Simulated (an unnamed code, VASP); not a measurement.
## One calculation of Ti, two programs

POSCAR

```
Ti
1.0
   -1.6258948694      1.5039527542      1.6258948694
    1.6258948694     -1.5039527542      1.6258948694
    1.6258948694      1.5039527542     -1.6258948694
Ti
1
Direct
    0.0000000000      0.0000000000      0.0000000000
```

INCAR.step1

```
  ALGO = Normal
  EDIFF = 1E-4
  ENCUT = 520
  GGA = PE
  ISMEAR = 0
  LASPH = T
  LCHARG = F
  LREAL = F
  LWAVE = T
  NBANDS = 12
  NELM = 80
  PREC = Accurate
  SIGMA = 0.15
```

The input INCAR.step2:

```
  ALGO = Normal
  EDIFF = 1E-6
  ENCUT = 520
  ISIF = 2
  ISMEAR = 0
  ISTART = 1
  LASPH = T
  LCHARG = F
  LMIXTAU = T
  LREAL = F
  LWAVE = F
  METAGGA = R2SCAN
  NBANDS = 12
  NELM = 80
  PREC = Accurate
  SIGMA = 0.15
```

File KPOINTS:

```
k-points
0
Gamma
  26 26 26
```

Input for the unnamed code:

```yaml
crystal:
  lattice:
    - [-1.6258948694, 1.5039527542, 1.6258948694]
    - [1.6258948694, -1.5039527542, 1.6258948694]
    - [1.6258948694, 1.5039527542, -1.6258948694]
  atoms:
    - { symbol: Ti, position: [0.0, 0.0, 0.0] }
basis:
  ecutwfc: 500
kpoints:
  mp_grid: { grid: [26, 26, 26] }
hamiltonian:
  xc: r2scan
scf:
  occupations: { method: gaussian, width: 0.15 }
output:
  forces: true
  stress: true
  eigenvalues: true
```

Change from the starting cell: strain -0.0750 x Voigt [0, 1, 0, 0, 0, 0], atoms carried along.

Alike in both runs: task single point; functional r2SCAN; k mesh 26 × 26 × 26; occupations gaussian, width 0.15 eV; no spin polarisation.

```csv
,VASP,unnamed code
version,VASP 6.6.1,unnamed code
potentials or method,"VASP PAW PBE potentials, release 64 (Ti_sv)","scalar-relativistic, plane waves, PAW"
plane-wave cutoff (eV),520,500
valence electrons in the cell,12,12
```

|  | VASP | unnamed code | unnamed code less VASP |
| --- | --- | --- | --- |
| gap on the k mesh at the Fermi level (eV) | none | none | - |
| pressure (GPa) | 10.5 | 10.1 | -0.41 |
| traceless stress, the component that is largest in VASP (GPa) | -1.79 | -1.78 | +0.012 |

VASP's potentials were made for PBE, not for r2SCAN. A gap of «none» marks a metal or a gap that the smearing closes.

Cost of the runs:

- unnamed code: 29 s of wall time on 1 thread of an Arm Neoverse V1, started by `dft run input.yaml --threads 1 --pin off --max-ram 2560MiB --backend cpu --events-out ev --progress --plain --runs-dir out`.

Each run was timed once on a host shared with other jobs, which can slow it. A run may also have computed things that aren't shown. The unnamed code was a development build.
